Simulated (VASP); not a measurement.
Here is a VASP 6.6.1 calculation.

POSCAR

```
BaTe
1.0
    0.0000000000      3.5323868345      3.3638919825
    3.5323868345      0.0000000000      3.3638919825
    3.5323868345      3.5323868345      0.0000000000
Ba Te
1 1
Direct
    0.0000000000      0.0000000000      0.0000000000
    0.5000000000      0.5000000000      0.5000000000
```

INCAR.step1

```
PREC     = Accurate       # precision mode
ENCUT    = 520            # plane-wave cutoff, eV
ISMEAR   = 0              # smearing method
SIGMA    = 0.01           # smearing width, eV
LREAL    = F              # projectors in reciprocal space
LASPH    = T              # aspherical terms in the spheres
NELM     = 60             # most SCF steps
NBANDS   = 15             # bands
GGA      = PE             # functional
ALGO     = Normal         # electronic algorithm
EDIFF    = 1E-4           # SCF threshold, eV
LWAVE    = T              # write WAVECAR
LCHARG   = F              # write CHGCAR
```

INCAR.step2

```
PREC     = Accurate       # precision mode
ENCUT    = 520            # plane-wave cutoff, eV
EDIFF    = 1E-7           # SCF threshold, eV
ISMEAR   = 0              # smearing method
SIGMA    = 0.01           # smearing width, eV
LREAL    = F              # projectors in reciprocal space
LASPH    = T              # aspherical terms in the spheres
NELM     = 60             # most SCF steps
ALGO     = Normal         # electronic algorithm
ISIF     = 2              # what is computed and relaxed
LWAVE    = F              # write WAVECAR
LCHARG   = F              # write CHGCAR
METAGGA  = R2SCAN         # meta-GGA
LMIXTAU  = T            
NBANDS   = 15             # bands
ISTART   = 1
```

File KPOINTS:

```
regular mesh
0
Gamma
  6 6 6
```

Potentials or basis: VASP PAW PBE potentials, release 64 (Ba_sv, Te).

Run with:

```bash
$ cat potpaw_PBE.64/Ba_sv/POTCAR potpaw_PBE.64/Te/POTCAR > POTCAR
$ cp INCAR.step1 INCAR
$ mpirun -np 1 vasp_std > vasp.out
$ cp INCAR.step2 INCAR
$ mpirun -np 1 vasp_std > vasp.out
```

(1) Predict the band gap on the k mesh.

(2) What does it give for the pressure?

Results:

(1) 1.70 eV (least direct gap 2.10 eV).

(2) 2.3 GPa.

Caveat: the cell differs from its parent crystal (uniaxial z strain -4.8%); the PAW data sets were made with another functional, which shifts forces and pressure a little; spin-orbit coupling is left out, which moves the levels of the heavy elements.

Run time: the r2SCAN single point behind this (2 atoms in its input) took 1.9 min of wall time on one MPI rank of AMD EPYC 9R14 (Zen 4). The host was shared with other jobs, which can slow a run.
